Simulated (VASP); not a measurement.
# B2Ru3 in VASP: a series of runs

The runs below take B2Ru3 through single point, with PBE.

Everything below comes from runs of VASP 6.6.1. Logs are shortened: lines on timing, memory, paths and dates and some standing lists are left out, and cuts for length are marked.

**1. The cell of the first run**

Symmetry: Pm-3m, No. 221, cubic system. The conventional cell has a = 3.969 Å, b = 3.969 Å, c = 3.969 Å, α = 90.00°, β = 90.00°, γ = 90.00°. Within 3.7 Å of B (site symmetry m-3m) lie 12 Ru at 2.81 Å and 8 B at 3.44 Å. Within 2.6 Å of B (site symmetry m-3m) lie 6 Ru at 1.98 Å. Within 2.6 Å of Ru (site symmetry 4/mmm) lie 2 B at 1.98 Å.

The cell was generated, and may not be a known phase.

**2. Single point, PBE**

INCAR reads:

```
SYSTEM = B2Ru3
ALGO = Normal
EDIFF = 1E-6
ENCUT = 500
GGA = PE
GGA_COMPAT = .FALSE.
ISIF = 2
ISMEAR = 0
LASPH = .TRUE.
LCHARG = .FALSE.
LREAL = .FALSE.
LWAVE = .FALSE.
NBANDS = 32
NELM = 120
PREC = Accurate
SIGMA = 0.2
```

KPOINTS reads:

```
k-points
0
G
  4 4 4
  0 0 0
```

POSCAR reads:

```
B2Ru3
1.0
    3.9692325319      0.0000000000      0.0000000000
    0.0000000000      3.9692325319      0.0000000000
    0.0000000000      0.0000000000      3.9692325319
B Ru
2 3
Direct
    0.5000000000      0.5000000000      0.5000000000
    0.0000000000      0.0000000000      0.0000000000
    0.5000000000      0.0000000000      0.0000000000
    0.0000000000      0.5000000000      0.0000000000
    0.0000000000      0.0000000000      0.5000000000
```

Potentials or basis: VASP PAW PBE potentials, release 64 (B, Ru_pv).

Launch:

```bash
$ cat potpaw_PBE.64/B/POTCAR potpaw_PBE.64/Ru_pv/POTCAR > POTCAR
$ mpirun -np 1 vasp_std > vasp.out
```

OUTCAR:

```text
SYSTEM = B2Ru3
   EDIFF = 1E-6
   ENCUT = 500
   GGA = PE
   ISIF = 2
   ISMEAR = 0
   LASPH = .TRUE.
   LREAL = .FALSE.
   NELM = 120
   PREC = Accurate

 ion  position               nearest neighbor table
   1  0.500  0.500  0.500-
   2  0.000  0.000  0.000-   3 1.98   4 1.98   5 1.98   5 1.98   4 1.98   3 1.98
   3  0.500  0.000  0.000-   2 1.98   2 1.98   5 2.81   5 2.81   4 2.81   4 2.81   4 2.81   5 2.81
                             5 2.81   4 2.81
   4  0.000  0.500  0.000-   2 1.98   2 1.98   5 2.81   5 2.81   3 2.81   3 2.81   5 2.81   5 2.81
                             3 2.81   3 2.81
   5  0.000  0.000  0.500-   2 1.98   2 1.98   4 2.81   3 2.81   3 2.81   4 2.81   4 2.81   4 2.81
                             3 2.81   3 2.81

  LATTYP: Found a simple cubic cell.
 ALAT       =     3.9692325319

  Lattice vectors:

 A1 = (   3.9692325319,   0.0000000000,   0.0000000000)
 A2 = (   0.0000000000,   3.9692325319,   0.0000000000)
 A3 = (   0.0000000000,   0.0000000000,   3.9692325319)

Analysis of symmetry for initial positions (statically):
=====================================================================
 Subroutine PRICEL returns:
 Original cell was already a primitive cell.

 Routine SETGRP: Setting up the symmetry group for a
 simple cubic supercell.

 Subroutine GETGRP returns: Found 48 space group operations
 (whereof 48 operations were pure point group operations)
 out of a pool of 48 trial point group operations.

The static configuration has the point symmetry O_h .

Analysis of symmetry for dynamics (positions and initial velocities):
=====================================================================
 Subroutine PRICEL returns:
 Original cell was already a primitive cell.

 Routine SETGRP: Setting up the symmetry group for a
 simple cubic supercell.

 Subroutine GETGRP returns: Found 48 space group operations
 (whereof 48 operations were pure point group operations)
 out of a pool of 48 trial point group operations.

The dynamic configuration has the point symmetry O_h .

 Subroutine INISYM returns: Found 48 space group operations
 (whereof 48 operations are pure point group operations),
 and found     1 'primitive' translations

[... 83 lines left out ...]
   ENCUT  =  500.0 eV  36.75 Ry    6.06 a.u.   7.24  7.24  7.24*2*pi/ulx,y,z
   NELM   =    120;   NELMIN=  2; NELMDL= -5     # of ELM steps
   EDIFF  = 0.1E-05   stopping-criterion for ELM
   LREAL  =      F    real-space projection
   EDIFFG = 0.1E-04   stopping-criterion for IOM
   NSW    =      0    number of steps for IOM
   IBRION =     -1    ionic relax: 0-MD 1-quasi-New 2-CG
   NFREE  =      0    steps in history (QN), initial steepest desc. (CG)
   ISIF   =      2    stress and relaxation
   ISYM   =      2    0-nonsym 1-usesym 2-fastsym
   POTIM  = 0.5000    time-step for ionic-motion
   TEBEG  =    0.0;   TEEND  =   0.0 temperature during run
   PSTRESS=    0.0 pullay stress
   NELECT =      48.0000    total number of electrons
   NUPDOWN=      -1.0000    fix difference up-down
   EMIN   =  10.00;   EMAX   =-10.00  energy-range for DOS
   EFERMI =   0.00;   METHOD = LEGACY
   ISMEAR =     0;   SIGMA  =   0.20  broadening in eV -4-tet -1-fermi 0-gaus
   EFERMI_NEDOS =   21; number of points for ismear=-14 and -15
   IALGO  =     38    algorithm
   IMIX   =      4    mixing-type and parameters
     AMIX     =   0.40;   BMIX     =  1.00
     AMIX_MAG =   1.60;   BMIX_MAG =  1.00
  volume/ion in A,a.u.               =      12.51        84.40
  Fermi-wavevector in a.u.,A,eV,Ry     =   1.498932  2.832571 30.569545  2.246798
  Thomas-Fermi vector in A             =   2.610628
   LORBIT       =      0    0 simple, 1 ext, 2 COOP (PROOUT), +10 PAW based schemes
   GGA     = PE    functional components
   LHFCALC =     F    Hartree Fock is set to
   AEXX    =    0.0000 exact exchange contribution
   IVDW    =     0    specifies the selected vdW correction
   LEPSILON=     F    determine dielectric tensor
   LRPA    =     F    only Hartree local field effects (RPA)
 non-spin polarized calculation
 Gauss-broadening in eV      SIGMA  =   0.20
  energy-cutoff  :      500.00
  volume of cell :       62.53
 maximum number of plane-waves:      1622
 NGX is ok and might be reduce to    30

 number of electron      47.9999974 magnetization

 Free energy of the ion-electron system (eV)
  ---------------------------------------------------
  ext. energy  EPLUGINS =         0.00000000
  ---------------------------------------------------
  free energy    TOTEN  =       -37.20929620 eV

  energy without entropy =      -37.08059705  energy(sigma->0) =      -37.14494662

 E-fermi :   9.2386     XC(G=0): -12.7389

 val. band max:        9.1981828524   @ k =   0.5000   0.5000   0.5000
 cond. band min:       9.2451920072   @ k =   0.5000   0.0000   0.0000
 fundamental gap:      0.0470091547
 Fermi energy:         9.2385981012

 k-point     1 :       0.0000    0.0000    0.0000
  band No.  band energies     occupation
      1     -33.8046      2.00000
      2     -33.8046      2.00000
      3     -33.8046      2.00000
      4     -33.2663      2.00000
      5     -33.2663      2.00000
      6     -33.2663      2.00000
[... 339 lines left out ...]
     31      14.7532      0.00000
     32      14.7532      0.00000

------------------------ aborting loop because EDIFF is reached ----------------------------------------

  FORCE on cell =-STRESS in cart. coord.  units (eV):
  Direction    XX          YY          ZZ          XY          YZ          ZX
  --------------------------------------------------------------------------------------
  -------------------------------------------------------------------------------------
  Total       -0.1815421     -0.1815421     -0.1815421     -0.0000000     -0.0000000      0.0000000
  in kB       -4.6512346     -4.6512346     -4.6512346     -0.0000000     -0.0000000      0.0000000
  external PRESSURE =      -4.6512346 kB  Pullay stress =       0.0000000 kB

 VOLUME and BASIS-vectors are now :
 -----------------------------------------------------------------------------
  energy-cutoff  :      500.00
  volume of cell :       62.53
      direct lattice vectors                 reciprocal lattice vectors
     3.969232532  0.000000000  0.000000000     0.251937873  0.000000000  0.000000000
     0.000000000  3.969232532  0.000000000     0.000000000  0.251937873  0.000000000
     0.000000000  0.000000000  3.969232532     0.000000000  0.000000000  0.251937873

 POSITION                                       TOTAL-FORCE (eV/Angst)
 -----------------------------------------------------------------------------------
      1.98462      1.98462      1.98462         0.000000      0.000000      0.000000
      0.00000      0.00000      0.00000         0.000000      0.000000      0.000000
      1.98462      0.00000      0.00000         0.000000      0.000000      0.000000
      0.00000      1.98462      0.00000         0.000000      0.000000      0.000000
      0.00000      0.00000      1.98462         0.000000      0.000000      0.000000
 -----------------------------------------------------------------------------------
    total drift:                                0.000000     -0.000000      0.000000

  FREE ENERGIE OF THE ION-ELECTRON SYSTEM (eV)
  ---------------------------------------------------
  free  energy   TOTEN  =       -37.2092961971 eV

  energy  without entropy=      -37.0805970468  energy(sigma->0) =      -37.14494662
```

stdout:

```text
POSCAR found type information on POSCAR B Ru
 POSCAR found :  2 types and       5 ions
 scaLAPACK will be used
 LDA part: xc-table for (Slater+PW92), standard interpolation
 POSCAR, INCAR and KPOINTS ok, starting setup
 FFT: planning ... GRIDC
 FFT: planning ... GRID_SOFT
 FFT: planning ... GRID
 WAVECAR not read
 entering main loop
```

Run time: 39 s. Hardware: 1 thread of Intel Xeon 8259CL, shared host; peak memory 0.17 GiB.

What came out:

| Item | Value |
| --- | --- |
| Free energy | -37.2093 eV |
| Pressure | -0.5 GPa |
| Band gap on the k mesh | zero (bands 24 and 25 overlap by 0.49 eV) |

Caveat: the k points lie up to 0.40 Å⁻¹ apart.

**3. Single point, PBE**

This run uses another cell than the first one, of 12.46 Å³/atom.

INCAR reads:

```
ALGO     = Normal         # electronic algorithm
EDIFF    = 1E-6           # SCF threshold, eV
ENCUT    = 500            # plane-wave cutoff, eV
GGA      = PE             # functional
GGA_COMPAT= F            
ISIF     = 2              # what is computed and relaxed
ISMEAR   = 0              # smearing method
LASPH    = T              # aspherical terms in the spheres
LCHARG   = T              # write CHGCAR
LELF     = T              # ELF
LREAL    = F              # projectors in reciprocal space
LVHAR    = T            
LWAVE    = F              # write WAVECAR
NBANDS   = 32             # bands
NELM     = 120            # most SCF steps
PREC     = Accurate       # precision mode
SIGMA    = 0.2            # smearing width, eV
```

KPOINTS reads:

```
k-points
0
Gamma
  4 4 4
```

POSCAR reads:

```
B2Ru3
1.0
    2.7899090897      1.6107547624      2.3105055095
   -2.7899090897      1.6107547624      2.3105055095
    0.0000000000     -3.2215095296      2.3105055061
B Ru
2 3
Direct
    0.0000000000      0.0000000000      0.0000000000
    0.5000000000      0.5000000000      0.5000000000
    0.5000000000      0.5000000000      0.0000000000
    0.0000000000      0.5000000000      0.5000000000
    0.5000000000      0.0000000000      0.5000000000
```

Potentials or basis: VASP PAW PBE potentials, release 64 (B, Ru_pv).

Launch:

```bash
$ cat potpaw_PBE.64/B/POTCAR potpaw_PBE.64/Ru_pv/POTCAR > POTCAR
$ mpirun -np 1 vasp_std > vasp.out
```

OUTCAR:

```text
EDIFF = 1E-6
   ENCUT = 500
   GGA = PE
   ISIF = 2
   ISMEAR = 0
   LASPH = T
   LREAL = F
   NELM = 120
   PREC = Accurate

 ion  position               nearest neighbor table
   1  0.000  0.000  0.000-
   2  0.500  0.500  0.500-   4 1.98   5 1.98   5 1.98   4 1.98   3 1.98   3 1.98
   3  0.500  0.500  0.000-   2 1.98   2 1.98   4 2.79   5 2.79   5 2.79   4 2.79   5 2.82   5 2.82
                             4 2.82   4 2.82
   4  0.000  0.500  0.500-   2 1.98   2 1.98   5 2.79   5 2.79   3 2.79   3 2.79   3 2.82   3 2.82
                             5 2.82   5 2.82
   5  0.500  0.000  0.500-   2 1.98   2 1.98   4 2.79   4 2.79   3 2.79   3 2.79   3 2.82   3 2.82
                             4 2.82   4 2.82

  LATTYP: Found a trigonal (rhomboedric) cell.
 ALAT       =     3.9644116011
 COS(alpha) =     0.0095042358

  Lattice vectors:

 A1 = (   2.7899090897,   1.6107547624,   2.3105055095)
 A2 = (  -2.7899090897,   1.6107547624,   2.3105055095)
 A3 = (   0.0000000000,  -3.2215095296,   2.3105055061)

Analysis of symmetry for initial positions (statically):
=====================================================================
 Subroutine PRICEL returns:
 Original cell was already a primitive cell.

 Routine SETGRP: Setting up the symmetry group for a
 trigonal (rhombohedral) supercell.

 Subroutine GETGRP returns: Found 12 space group operations
 (whereof 12 operations were pure point group operations)
 out of a pool of 12 trial point group operations.

The static configuration has the point symmetry D_3d.

Analysis of symmetry for dynamics (positions and initial velocities):
=====================================================================
 Subroutine PRICEL returns:
 Original cell was already a primitive cell.

[... 117 lines left out ...]
   EFERMI_NEDOS =   21; number of points for ismear=-14 and -15
   IALGO  =     38    algorithm
   IMIX   =      4    mixing-type and parameters
     AMIX     =   0.40;   BMIX     =  1.00
     AMIX_MAG =   1.60;   BMIX_MAG =  1.00
  volume/ion in A,a.u.               =      12.46        84.08
  Fermi-wavevector in a.u.,A,eV,Ry     =   1.500822  2.836143 30.646690  2.252468
  Thomas-Fermi vector in A             =   2.612273
   LORBIT       =      0    0 simple, 1 ext, 2 COOP (PROOUT), +10 PAW based schemes
   GGA     = PE    functional components
   LHFCALC =     F    Hartree Fock is set to
   AEXX    =    0.0000 exact exchange contribution
   IVDW    =     0    specifies the selected vdW correction
   LEPSILON=     F    determine dielectric tensor
   LRPA    =     F    only Hartree local field effects (RPA)
 non-spin polarized calculation
 Gauss-broadening in eV      SIGMA  =   0.20
  energy-cutoff  :      500.00
  volume of cell :       62.30
 maximum number of plane-waves:      1604
 NGX is ok and might be reduce to    30

 number of electron      47.9999972 magnetization

 Free energy of the ion-electron system (eV)
  ---------------------------------------------------
  ext. energy  EPLUGINS =         0.00000000
  ---------------------------------------------------
  free energy    TOTEN  =       -37.20786259 eV

  energy without entropy =      -37.08021149  energy(sigma->0) =      -37.14403704

 E-fermi :   9.2941     XC(G=0): -12.7594

 val. band max:        9.2526692452   @ k =   0.5000   0.5000   0.5000
 cond. band min:       9.2995916638   @ k =   0.5000   0.0000   0.0000
 fundamental gap:      0.0469224186
 Fermi energy:         9.2940634844

 k-point     1 :       0.0000    0.0000    0.0000
  band No.  band energies     occupation
      1     -33.7817      2.00000
      2     -33.7509      2.00000
      3     -33.7509      2.00000
      4     -33.2208      2.00000
      5     -33.2208      2.00000
      6     -33.2122      2.00000
[... 444 lines left out ...]
     31      14.9089      0.00000
     32      14.9089      0.00000

------------------------ aborting loop because EDIFF is reached ----------------------------------------

  FORCE on cell =-STRESS in cart. coord.  units (eV):
  Direction    XX          YY          ZZ          XY          YZ          ZX
  --------------------------------------------------------------------------------------
  -------------------------------------------------------------------------------------
  Total        0.2621018      0.2621018     -0.0309343      0.0000000      0.0000000      0.0000000
  in kB        6.7406665      6.7406665     -0.7955596      0.0000000      0.0000000      0.0000000
  external PRESSURE =       4.2285911 kB  Pullay stress =       0.0000000 kB

 VOLUME and BASIS-vectors are now :
 -----------------------------------------------------------------------------
  energy-cutoff  :      500.00
  volume of cell :       62.30
      direct lattice vectors                 reciprocal lattice vectors
     2.789909090  1.610754762  2.310505509     0.179217309  0.103471162  0.144268573
    -2.789909090  1.610754762  2.310505509    -0.179217309  0.103471162  0.144268573
     0.000000000 -3.221509530  2.310505506     0.000000000 -0.206942324  0.144268573

 POSITION                                       TOTAL-FORCE (eV/Angst)
 -----------------------------------------------------------------------------------
      0.00000      0.00000      0.00000        -0.000000      0.000000      0.000000
      0.00000     -0.00000      3.46576        -0.000000      0.000000      0.000000
      0.00000      1.61075      2.31051        -0.000000      0.000000     -0.000000
     -1.39495     -0.80538      2.31051         0.000000     -0.000000     -0.000000
      1.39495     -0.80538      2.31051         0.000000     -0.000000      0.000000
 -----------------------------------------------------------------------------------
    total drift:                               -0.000000      0.000000      0.000000

  FREE ENERGIE OF THE ION-ELECTRON SYSTEM (eV)
  ---------------------------------------------------
  free  energy   TOTEN  =       -37.2078625893 eV

  energy  without entropy=      -37.0802114854  energy(sigma->0) =      -37.14403704
```

stdout:

```text
POSCAR found type information on POSCAR B Ru
 POSCAR found :  2 types and       5 ions
 scaLAPACK will be used
 LDA part: xc-table for (Slater+PW92), standard interpolation
 POSCAR, INCAR and KPOINTS ok, starting setup
 FFT: planning ... GRIDC
 FFT: planning ... GRID_SOFT
 FFT: planning ... GRID
 WAVECAR not read
 entering main loop
```

Run time: 49 s. Hardware: 1 thread of Intel Xeon 8259CL, shared host; peak memory 0.17 GiB.

What came out:

| Quantity | Value |
| --- | --- |
| Free energy | -37.2079 eV |
| Pressure | 0.4 GPa |
| Band gap on the k mesh | zero (bands 24 and 25 overlap by 0.50 eV) |

Stress tensor (GPa, compression positive):
```
 0.67  0.00  0.00
 0.00  0.67  0.00
 0.00  0.00 -0.08
```

Levels at points of the mesh, in eV from the Fermi level:
```tsv
k point	band 20	band 21	band 22	band 23	band 24	band 25	band 26	band 27	band 28	band 29
(0.00, 0.00, 0.00)	-0.79	-0.66	-0.66	-0.43	-0.43	1.42	1.62	1.62	1.63	1.89
(0.50, 0.00, 0.00)	-1.49	-1.28	-0.96	-0.87	-0.51	0.01	1.62	2.35	3.32	3.35
(0.50, 0.50, 0.00)	-2.07	-1.94	-0.92	-0.51	-0.26	0.10	0.14	1.91	2.04	4.50
(0.50, 0.50, 0.50)	-1.89	-1.76	-1.71	-1.71	-0.04	-0.04	1.01	1.26	1.26	1.36
```

Caveat: the k points lie up to 0.40 Å⁻¹ apart, too coarse for converged energies and pressures of a metal.

The gap in the log of VASP goes by the Fermi energy; the results here count the filled bands.